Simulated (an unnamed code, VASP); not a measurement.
One calculation of AlAs, two programs

```
CELL_PARAMETERS angstrom
0.00000 2.83040 2.83040
2.83040 0.00000 2.83040
2.83040 2.83040 0.00000
ATOMIC_POSITIONS crystal
As 0.75000 0.75000 0.75000
Al 0.00000 0.00000 0.00000
```

Alike in both runs: functional HF; k mesh 4 × 4 × 4; occupations fermi-dirac, width 0.05 eV; no spin polarisation.

```csv
,VASP,unnamed code
version,VASP 6.6.1,unnamed code
potentials or method,"VASP PAW PBE potentials, release 64 (As, Al)",unnamed-code PAW
plane-wave cutoff (eV),400,420
valence electrons in the cell,8,18
task,single point,band structure
```

VASP gave:

- gap on the k mesh at the Fermi level (eV): 7.37
- least direct gap on the mesh (eV): 7.37
- pressure (GPa): 3.0

Task: Estimate the unnamed code's values.

Result: gap on the k mesh at the Fermi level (eV): 7.49; least direct gap on the mesh (eV): 9.27; pressure (GPa): 4.1.

VASP's potentials were made for PBE, not for HF. One of these differences is far larger than is usual between the two programs; its cause wasn't traced. The functional is the same, so the differences come from potentials, cutoffs and numerics. VASP's potentials hold 8 valence electrons a cell and the unnamed code's 18, so a difference there can come from the potentials and not from the codes.

The k mesh is coarse, so the values compare programs but aren't converged.

Time and hardware:

- unnamed code: 132 s of wall time on 2 threads of an Intel Xeon at 2.7 GHz, started by `dft run input.yaml --threads 2 --pin off --max-ram 5632MiB --backend cpu --events-out ev --progress --plain --runs-dir out`.

Each run was timed once on a host shared with other jobs, which can slow it. A run may also have computed things that aren't shown. The unnamed code was a development build.
